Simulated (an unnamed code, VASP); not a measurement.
# GaN: VASP beside the unnamed code

INCAR

```
  PREC = Accurate
  ENCUT = 520
  EDIFF = 1E-7
  ISMEAR = -1
  SIGMA = 0.05
  LREAL = F
  LASPH = T
  NELM = 60
  ALGO = Normal
  ISIF = 2
  LWAVE = F
  LCHARG = F
  NBANDS = 46
```

The input KPOINTS:

```
regular mesh
0
Gamma
  10 10 3
```

File POSCAR:

```
GaN
1.0
    3.2115377864      0.0000000000      0.0000000000
   -1.6057688932      2.7812733083      0.0000000000
    0.0000000000      0.0000000000     10.3568400000
Ga N
4 4
Direct
    0.0000000000      0.0000000000      0.7858680000
    0.6666666667      0.3333333333      0.0373490000
    0.3333333333      0.6666666667      0.5373490000
    0.0000000000      0.0000000000      0.2858680000
    0.0000000000      0.0000000000      0.0930380000
    0.6666666667      0.3333333333      0.3437450000
    0.0000000000      0.0000000000      0.5930380000
    0.3333333333      0.6666666667      0.8437450000
```

input.yaml

```yaml
crystal:
  lattice:
    - [3.2115377864, 0.0, 0.0]
    - [-1.6057688932, 2.7812733083, 0.0]
    - [0.0, 0.0, 10.35684]
  atoms:
    - { symbol: Ga, position: [0.0, 0.0, 0.785868] }
    - { symbol: Ga, position: [0.6666666667, 0.3333333333, 0.037349] }
    - { symbol: Ga, position: [0.3333333333, 0.6666666667, 0.537349] }
    - { symbol: Ga, position: [0.0, 0.0, 0.285868] }
    - { symbol: "N", position: [0.0, 0.0, 0.093038] }
    - { symbol: "N", position: [0.6666666667, 0.3333333333, 0.343745] }
    - { symbol: "N", position: [0.0, 0.0, 0.593038] }
    - { symbol: "N", position: [0.3333333333, 0.6666666667, 0.843745] }
hamiltonian:
  xc: lda
  pseudopotentials: { kind: paw }
kpoints:
  mp_grid: { grid: [10, 10, 3] }
scf:
  occupations: { method: fermi_dirac, width: 0.05 }
output:
  forces: true
  stress: true
  eigenvalues: true
```

Alike in both runs: task single point; functional LDA; k mesh 10 × 10 × 3; occupations fermi-dirac, width 0.05 eV; no spin polarisation.

```csv
,VASP,unnamed code
version,VASP 6.6.1,unnamed code
potentials or method,"VASP PAW LDA potentials, release 64 (Ga_d, N)",unnamed-code PAW
plane-wave cutoff (eV),520,420
valence electrons in the cell,72,72
```

```tsv
	VASP	unnamed code	unnamed code less VASP
gap on the k mesh at the Fermi level (eV)	0.84	0.82	-0.014
least direct gap on the mesh (eV)	0.84	0.82	-0.014
pressure (GPa)	-10.2	-11.1	-0.84
traceless stress, the component that is largest in VASP (GPa)	6.47	6.87	+0.402
rms of the force components (eV/Å)	0.073	0.074	+0.0013
```

LDA's correlation is that of Perdew and Zunger in VASP and of Perdew and Wang (1992) in the unnamed code. Atom by atom the forces differ by 0.019 eV/Å (rms over components).

Noted on the unnamed code's run: odd divisions of the mesh miss points on the zone boundary, where band edges often lie, so the gap on the mesh can be too wide.

Run times:

- unnamed code: 3.1 s of wall time on 4 threads of an Arm Neoverse V1, started by `dft run input.yaml --threads 4 --pin off --max-ram 11264MiB --backend cpu --events-out ev --progress --plain --runs-dir out`.

Each run was timed once on a host shared with other jobs, which can slow it. A run may also have computed things that aren't shown. The unnamed code was a development build. These times show the scale of the cost.
